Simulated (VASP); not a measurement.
# Rb3Sr (Fm-3m) in VASP: relaxation of cell and atoms with LDA

Aim: the relaxation of cell and atoms of Rb3Sr with LDA.

Program: VASP 6.6.1. These are calculated values, not measurements. Logs are shortened: lines on timing, memory, paths and dates and some standing lists are left out, and cuts for length are marked.

## 1. The cell of the first run

The structure is cubic, space group Fm-3m (No. 225). Conventional cell: a = 10.881 Å, b = 10.881 Å, c = 10.881 Å, α = 90.00°, β = 90.00°, γ = 90.00°.

## 2. Relaxation of cell and atoms, LDA

INCAR reads:

```
SYSTEM = Rb3Sr
PREC = Accurate
ENCUT = 500
EDIFF = 1E-7
ISMEAR = 1
SIGMA = 0.1
LREAL = .FALSE.
LASPH = .TRUE.
NELM = 120
ALGO = Normal
ISIF = 3
LWAVE = .FALSE.
LCHARG = .FALSE.
GGA = CA
IBRION = 2
NSW = 60
EDIFFG = -0.02
GGA_COMPAT = .FALSE.
NELMIN = 4
```

KPOINTS reads:

```
Automatic mesh
0
G
  4 4 4
  0 0 0
```

POSCAR reads:

```
Rb3Sr
1.0
    0.0000000000      5.4402880000      5.4402880000
    5.4402880000      0.0000000000      5.4402880000
    5.4402880000      5.4402880000      0.0000000000
Rb Sr
3 1
Direct
    0.2500000000      0.2500000000      0.2500000000
    0.7500000000      0.7500000000      0.7500000000
    0.5000000000      0.5000000000      0.5000000000
    0.0000000000      0.0000000000      0.0000000000
```

Potentials or basis: VASP PAW LDA potentials, release 64 (Rb_sv, Sr_sv).

Started as:

```sh
cat potpaw_LDA.64/Rb_sv/POTCAR potpaw_LDA.64/Sr_sv/POTCAR > POTCAR
mpirun -np 1 vasp_std > vasp.out
```

OUTCAR:

```text
SYSTEM = Rb3Sr
   PREC = Accurate
   ENCUT = 500
   EDIFF = 1E-7
   ISMEAR = 1
   LREAL = .FALSE.
   LASPH = .TRUE.
   NELM = 120
   ISIF = 3
   GGA = CA
   IBRION = 2
   NSW = 60
   EDIFFG = -0.02
   NELMIN = 4

 ion  position               nearest neighbor table
   1  0.250  0.250  0.250-   3 4.71   4 4.71   4 4.71   4 4.71   4 4.71   3 4.71   3 4.71   3 4.71
                             2 5.44   2 5.44   2 5.44   2 5.44   2 5.44   2 5.44
   2  0.750  0.750  0.750-   3 4.71   4 4.71   3 4.71   3 4.71   3 4.71   4 4.71   4 4.71   4 4.71
                             1 5.44   1 5.44   1 5.44   1 5.44   1 5.44   1 5.44
   3  0.500  0.500  0.500-   1 4.71   2 4.71   1 4.71   1 4.71   1 4.71   2 4.71   2 4.71   2 4.71
                             4 5.44   4 5.44   4 5.44   4 5.44   4 5.44   4 5.44
   4  0.000  0.000  0.000-   1 4.71   2 4.71   2 4.71   2 4.71   2 4.71   1 4.71   1 4.71   1 4.71
                             3 5.44   3 5.44   3 5.44   3 5.44   3 5.44   3 5.44

  LATTYP: Found a face centered cubic cell.
 ALAT       =    10.8805760000

  Lattice vectors:

 A1 = (   0.0000000000,   5.4402880000,   5.4402880000)
 A2 = (   5.4402880000,   0.0000000000,   5.4402880000)
 A3 = (   5.4402880000,   5.4402880000,   0.0000000000)

Analysis of symmetry for initial positions (statically):
=====================================================================
 Subroutine PRICEL returns:
 Original cell was already a primitive cell.

 Routine SETGRP: Setting up the symmetry group for a
 face centered cubic supercell.

 Subroutine GETGRP returns: Found 48 space group operations
 (whereof 48 operations were pure point group operations)
 out of a pool of 48 trial point group operations.

The static configuration has the point symmetry O_h .

Analysis of symmetry for dynamics (positions and initial velocities):
=====================================================================
 Subroutine PRICEL returns:
 Original cell was already a primitive cell.

 Routine SETGRP: Setting up the symmetry group for a
 face centered cubic supercell.

 Subroutine GETGRP returns: Found 48 space group operations
 (whereof 48 operations were pure point group operations)
 out of a pool of 48 trial point group operations.

The dynamic configuration has the point symmetry O_h .

 Subroutine INISYM returns: Found 48 space group operations
 (whereof 48 operations are pure point group operations),
 and found     1 'primitive' translations

----------------------------------------------------------------------------------------

                                     Primitive cell

  volume of cell :     322.0295

  direct lattice vectors                    reciprocal lattice vectors
     0.000000000  5.440288000  5.440288000    -0.091906899  0.091906899  0.091906899
     5.440288000  0.000000000  5.440288000     0.091906899 -0.091906899  0.091906899
     5.440288000  5.440288000  0.000000000     0.091906899  0.091906899 -0.091906899

  length of vectors
     7.693729073  7.693729073  7.693729073     0.159187419  0.159187419  0.159187419

  position of ions in fractional coordinates (direct lattice)
     0.250000000  0.250000000  0.250000000
     0.750000000  0.750000000  0.750000000
     0.500000000  0.500000000  0.500000000
     0.000000000  0.000000000  0.000000000

  ion indices of the primitive-cell ions
   primitive index   ion index
                 1           1
                 2           2
                 3           3
                 4           4

----------------------------------------------------------------------------------------

 KPOINTS: Automatic mesh

Automatic generation of k-mesh.
 Grid dimensions read from file:
 generate k-points for:    4    4    4

 Generating k-lattice:

  Cartesian coordinates                     Fractional coordinates (reciprocal lattice)
    -0.022976725  0.022976725  0.022976725     0.250000000  0.000000000  0.000000000
     0.022976725 -0.022976725  0.022976725     0.000000000  0.250000000  0.000000000
     0.022976725  0.022976725 -0.022976725     0.000000000  0.000000000  0.250000000

  Length of vectors
     0.039796855  0.039796855  0.039796855

  Shift w.r.t. Gamma in fractional coordinates (k-lattice)
     0.000000000  0.000000000  0.000000000

 Subroutine IBZKPT returns following result:
 ===========================================

 Found      8 irreducible k-points:

 Following reciprocal coordinates:
            Coordinates               Weight
  0.000000  0.000000  0.000000      1.000000
  0.250000  0.000000  0.000000      8.000000
  0.500000  0.000000  0.000000      4.000000
  0.250000  0.250000  0.000000      6.000000
  0.500000  0.250000  0.000000     24.000000
 -0.250000  0.250000  0.000000     12.000000
  0.500000  0.500000  0.000000      3.000000
 -0.250000  0.500000  0.250000      6.000000
   k-points           NKPTS =      8   k-points in BZ     NKDIM =      8   number of bands    NBANDS=     22
   number of dos      NEDOS =    301   number of ions     NIONS =      4
   total plane-waves  NPLWV = 175616
   dimension x,y,z NGX =    56 NGY =   56 NGZ =   56
   dimension x,y,z NGXF=   112 NGYF=  112 NGZF=  112
   ions per type =               3   1
   NGX,Y,Z   is equivalent  to a cutoff of  12.10, 12.10, 12.10 a.u.
   NGXF,Y,Z  is equivalent  to a cutoff of  24.20, 24.20, 24.20 a.u.
 SYSTEM =  Rb3Sr
   PREC   = accura    normal or accurate (medium, high low for compatibility)
   ISTART =      0    job   : 0-new  1-cont  2-samecut
   ICHARG =      2    charge: 1-file 2-atom 10-const
   ISPIN  =      1    spin polarized calculation?
   LNONCOLLINEAR =      F non collinear calculations
   LSORBIT =      F    spin-orbit coupling
   LASPH  =      T    aspherical Exc in radial PAW
   ENCUT  =  500.0 eV  36.75 Ry    6.06 a.u.  14.03 14.03 14.03*2*pi/ulx,y,z
   NELM   =    120;   NELMIN=  4; NELMDL= -5     # of ELM steps
   EDIFF  = 0.1E-06   stopping-criterion for ELM
   LREAL  =      F    real-space projection
   EDIFFG = -.2E-01   stopping-criterion for IOM
   NSW    =     60    number of steps for IOM
   IBRION =      2    ionic relax: 0-MD 1-quasi-New 2-CG
   NFREE  =      1    steps in history (QN), initial steepest desc. (CG)
   ISIF   =      3    stress and relaxation
   ISYM   =      2    0-nonsym 1-usesym 2-fastsym
   POTIM  = 0.5000    time-step for ionic-motion
   TEBEG  =    0.0;   TEEND  =   0.0 temperature during run
   PSTRESS=    0.0 pullay stress
   NELECT =      37.0000    total number of electrons
   NUPDOWN=      -1.0000    fix difference up-down
   EMIN   =  10.00;   EMAX   =-10.00  energy-range for DOS
   EFERMI =   0.00;   METHOD = LEGACY
   ISMEAR =     1;   SIGMA  =   0.10  broadening in eV -4-tet -1-fermi 0-gaus
   EFERMI_NEDOS =   21; number of points for ismear=-14 and -15
   IALGO  =     38    algorithm
   IMIX   =      4    mixing-type and parameters
     AMIX     =   0.40;   BMIX     =  1.00
     AMIX_MAG =   1.60;   BMIX_MAG =  1.00
  volume/ion in A,a.u.               =      80.51       543.29
  Fermi-wavevector in a.u.,A,eV,Ry     =   0.795873  1.503981  8.618108  0.633413
  Thomas-Fermi vector in A             =   1.902285
   LORBIT       =      0    0 simple, 1 ext, 2 COOP (PROOUT), +10 PAW based schemes
   GGA     = CA    functional components
   LHFCALC =     F    Hartree Fock is set to
   AEXX    =    0.0000 exact exchange contribution
   IVDW    =     0    specifies the selected vdW correction
   LEPSILON=     F    determine dielectric tensor
   LRPA    =     F    only Hartree local field effects (RPA)
 conjugate gradient relaxation of ions
 non-spin polarized calculation
 Methfessel and Paxton  Order N= 1 SIGMA  =   0.10
  energy-cutoff  :      500.00
  volume of cell :      322.03
 maximum number of plane-waves:      8210
   NGX = 29   NGY = 29   NGZ = 29

--------------------------------------- Ionic step        1  -------------------------------------------

 number of electron      37.0000001 magnetization

 Free energy of the ion-electron system (eV)
  ---------------------------------------------------
  ext. energy  EPLUGINS =         0.00000000
  ---------------------------------------------------
  free energy    TOTEN  =        -4.44082495 eV

  energy without entropy =       -4.43055225  energy(sigma->0) =       -4.43740071

------------------------ aborting loop because EDIFF is reached ----------------------------------------

  FORCE on cell =-STRESS in cart. coord.  units (eV):
  Direction    XX          YY          ZZ          XY          YZ          ZX
  --------------------------------------------------------------------------------------
  -------------------------------------------------------------------------------------
  Total       -1.1649335     -1.1649335     -1.1649335      0.0000000     -0.0000000      0.0000000
  in kB       -5.7958357     -5.7958357     -5.7958357      0.0000000     -0.0000000      0.0000000
  external PRESSURE =      -5.7958357 kB  Pullay stress =       0.0000000 kB

 VOLUME and BASIS-vectors are now :
 -----------------------------------------------------------------------------
  energy-cutoff  :      500.00
  volume of cell :      322.03
      direct lattice vectors                 reciprocal lattice vectors
     0.000000000  5.440288000  5.440288000    -0.091906899  0.091906899  0.091906899
     5.440288000  0.000000000  5.440288000     0.091906899 -0.091906899  0.091906899
     5.440288000  5.440288000  0.000000000     0.091906899  0.091906899 -0.091906899
[... 77 lines left out ...]
 POSITION                                       TOTAL-FORCE (eV/Angst)
 -----------------------------------------------------------------------------------
      2.60742      2.60742      2.60742         0.000000      0.000000      0.000000
      7.82227      7.82227      7.82227        -0.000000     -0.000000     -0.000000
      5.21485      5.21485      5.21485         0.000000     -0.000000      0.000000
     -0.00000      0.00000      0.00000         0.000000     -0.000000      0.000000
 -----------------------------------------------------------------------------------
    total drift:                                0.000000      0.000000      0.000000

  FREE ENERGIE OF THE ION-ELECTRON SYSTEM (eV)
  ---------------------------------------------------
  free  energy   TOTEN  =        -4.5309910365 eV

  energy  without entropy=       -4.5208889680  energy(sigma->0) =       -4.52762368

--------------------------------------- Ionic step        4  -------------------------------------------

 number of electron      37.0000000 magnetization

 Free energy of the ion-electron system (eV)
  ---------------------------------------------------
  ext. energy  EPLUGINS =         0.00000000
  ---------------------------------------------------
  free energy    TOTEN  =        -4.53395155 eV

  energy without entropy =       -4.52442830  energy(sigma->0) =       -4.53077713

 E-fermi :   0.4185     XC(G=0):  -6.5569

 val. band max:        0.4038532935   @ k =   0.5000   0.5000   0.0000
 cond. band min:       0.4505116598   @ k =   0.2500   0.0000   0.0000
 fundamental gap:      0.0466583663
 Fermi energy:         0.4184922318

 k-point     1 :       0.0000    0.0000    0.0000
  band No.  band energies     occupation
      1     -36.9222      2.00000
      2     -28.0332      2.00000
      3     -27.8860      2.00000
      4     -27.8837      2.00000
      5     -18.9675      2.00000
      6     -18.9675      2.00000
[... 14 lines left out ...]
     21       1.3834     -0.00000
     22       1.3834     -0.00000
[... 195 lines left out ...]
 POSITION                                       TOTAL-FORCE (eV/Angst)
 -----------------------------------------------------------------------------------
      2.58191      2.58191      2.58191         0.000000      0.000000      0.000000
      7.74574      7.74574      7.74574        -0.000000     -0.000000     -0.000000
      5.16383      5.16383      5.16383        -0.000000      0.000000      0.000000
     10.32766      5.16383      5.16383        -0.000000      0.000000      0.000000
 -----------------------------------------------------------------------------------
    total drift:                                0.000000      0.000000      0.000000

  FREE ENERGIE OF THE ION-ELECTRON SYSTEM (eV)
  ---------------------------------------------------
  free  energy   TOTEN  =        -4.5339515496 eV

  energy  without entropy=       -4.5244282953  energy(sigma->0) =       -4.53077713

 reached required accuracy - stopping structural energy minimisation
```

Run time: 4.9 min. Hardware: 1 thread of Intel Xeon (Emerald Rapids), shared host; peak memory 0.36 GiB.

Results:

```
Free energy                           : -4.5340 eV
Relaxed volume                        : 68.85 Å³/atom
Relaxed cell                          : a = 7.303 Å, b = 7.303 Å, c = 7.303 Å, α = 60.00°, β = 60.00°, γ = 60.00°
Space group after relaxing (to 0.1 Å) : Fm-3m (No. 225)
Energy gained by relaxing             : 23.3 meV/atom
Ionic steps                           : 4
Pressure after relaxing               : 0.0 GPa
Band gap on the k mesh                : zero (an odd number of electrons rules out a gap without spin polarisation)
```

Step by step:
```
step  energy change (eV)  largest force (eV/Å)  pressure (GPa)  volume (Å³)
   1              0.0000                0.0000           -0.58       322.03
   2             -0.0433                0.0000           -0.45       308.65
   3             -0.0902                0.0000           -0.13       283.63
   4             -0.0931                0.0000            0.01       275.39
```

Final structure:
```
Rb Sr
1.0
     0.00000    5.16383    5.16383
     5.16383    0.00000    5.16383
     5.16383    5.16383    0.00000
Rb Sr
3 1
Direct
  0.25000 0.25000 0.25000
  0.75000 0.75000 0.75000
  0.50000 0.50000 0.50000
  0.00000 0.00000 0.00000
```

The gap in the log of VASP goes by the Fermi energy; the results here count the filled bands.